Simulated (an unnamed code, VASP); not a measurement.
Si: VASP beside the unnamed code

The input INCAR:

```
SYSTEM = Si
  ALGO = Normal
  EDIFF = 1E-7
  ENCUT = 520
  GGA = CA
  ISIF = 2
  ISMEAR = 0
  LASPH = .True.
  LCHARG = .False.
  LREAL = .False.
  LWAVE = .False.
  NBANDS = 16
  NELM = 60
  PREC = Accurate
  SIGMA = 0.15
```

The input KPOINTS:

```
k-points
0
Gamma
  16 16 16
  0 0 0
```

File POSCAR:

```
Si
1.0
    0.0000000000      2.6046475249      4.7402952242
    2.3927759244      0.0000000000      4.7402952242
    2.3927759244      2.6046475249      0.0000000000
Si
4
Direct
    0.7297169282      0.2702830718      0.7297169282
    0.2702830718      0.7297169282      0.2702830718
    0.7744251954      0.7744251954      0.2255748046
    0.2255748046      0.2255748046      0.7744251954
```

Input for the unnamed code:

```yaml
crystal:
  lattice:
    - [0.0, 2.6046475249, 4.7402952242]
    - [2.3927759244, 0.0, 4.7402952242]
    - [2.3927759244, 2.6046475249, 0.0]
  atoms:
    - { symbol: Si, position: [0.7297169282, 0.2702830718, 0.7297169282] }
    - { symbol: Si, position: [0.2702830718, 0.7297169282, 0.2702830718] }
    - { symbol: Si, position: [0.7744251954, 0.7744251954, 0.2255748046] }
    - { symbol: Si, position: [0.2255748046, 0.2255748046, 0.7744251954] }
basis:
  ecutwfc: 420
kpoints:
  mp_grid: { grid: [16, 16, 16] }
hamiltonian:
  xc: lda
scf:
  occupations: { method: gaussian, width: 0.15 }
output:
  forces: true
  stress: true
  eigenvalues: true
```

Alike in both runs: task single point; functional LDA; k mesh 16 × 16 × 16; occupations gaussian, width 0.15 eV; no spin polarisation.

```csv
,VASP,unnamed code
version,VASP 6.6.1,unnamed code
potentials or method,"VASP PAW LDA potentials, release 64 (Si)","scalar-relativistic, plane waves, PAW"
plane-wave cutoff (eV),520,420
valence electrons in the cell,16,16
```

The unnamed code gave:

```
gap on the k mesh at the Fermi level (eV)                     : none
pressure (GPa)                                                : 0.5
traceless stress, the component that is largest in VASP (GPa) : -4.18
rms of the force components (eV/Å)                            : 0.083
```

Problem. Estimate VASP's values.

Solution. gap on the k mesh at the Fermi level (eV): none; pressure (GPa): 0.6; traceless stress, the component that is largest in VASP (GPa): -4.20; rms of the force components (eV/Å): 0.083.

LDA's correlation is that of Perdew and Zunger in VASP and of Perdew and Wang (1992) in the unnamed code. Atom by atom the forces differ by 0.000 eV/Å (rms over components). A gap of «none» marks a metal or a gap that the smearing closes.

Run times:

- unnamed code: 37 s of wall time on 1 thread of an Intel Xeon Platinum 8259CL (Skylake/Cascade Lake), started by `dft run input.yaml --threads 1 --pin off --max-ram 2560MiB --backend cpu --events-out ev --progress --plain --runs-dir out`.

Each run was timed once on a shared host, so it is rough. A time includes anything else that the run computed. The unnamed code was a development build.
